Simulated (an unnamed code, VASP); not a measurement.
**KSi4I3: VASP beside the unnamed code**

```
CELL_PARAMETERS angstrom
6.40065 0.00000 0.00000
0.00000 6.40065 0.00000
0.00000 0.00000 6.40065
ATOMIC_POSITIONS crystal
K 0.00000 0.00000 0.00000
Si 0.50000 0.00000 0.00000
Si 0.00000 0.50000 0.00000
Si 0.00000 0.00000 0.50000
Si 0.50000 0.50000 0.50000
I 0.00000 0.50000 0.50000
I 0.50000 0.00000 0.50000
I 0.50000 0.50000 0.00000
```

Alike in both runs: functional PBE; k mesh 2 × 2 × 2; occupations gaussian, width 0.1 eV; no spin polarisation.

The unnamed code relaxed the structure, and its values are those at the end. VASP's run is a single point on that final structure, the one shown.

```csv
,VASP,unnamed code
version,VASP 6.6.1,unnamed code
potentials or method,"VASP PAW PBE potentials, release 64 (K_sv, Si, I)","scalar-relativistic, plane waves, PAW"
plane-wave cutoff (eV),520,420
valence electrons in the cell,46,76
```

|  | VASP | unnamed code | unnamed code less VASP |
| --- | --- | --- | --- |
| gap on the k mesh at the Fermi level (eV) | none | none | - |
| pressure (GPa) | -0.1 | -0.1 | 0.00 |

A gap of «none» marks a metal or a gap that the smearing closes. The functional is the same, so the differences come from potentials, cutoffs and numerics. VASP's potentials hold 46 valence electrons a cell and the unnamed code's 76, so a difference there can come from the potentials and not from the codes.

The k mesh is coarse, so the values compare programs but aren't converged. Neither program's run includes spin-orbit coupling.

How long it took:

|  | VASP | unnamed code |
| --- | --- | --- |
| wall time | not given | 44 s |
| run on | 1 core | 1 thread |
| processor | Intel Xeon Platinum 8259CL (Skylake/Cascade Lake) | Arm Neoverse V2 |
| launch command | `mpirun -np 1 vasp_std > vasp.out` | `dft run input.yaml --threads 1 --pin off --max-ram 2048MiB --backend cpu --events-out ev --progress --plain --runs-dir out` |

Each run was timed once on a host shared with other jobs, which can slow it. The unnamed code's time covers its whole relaxation, of 7 steps. The unnamed code was a development build.
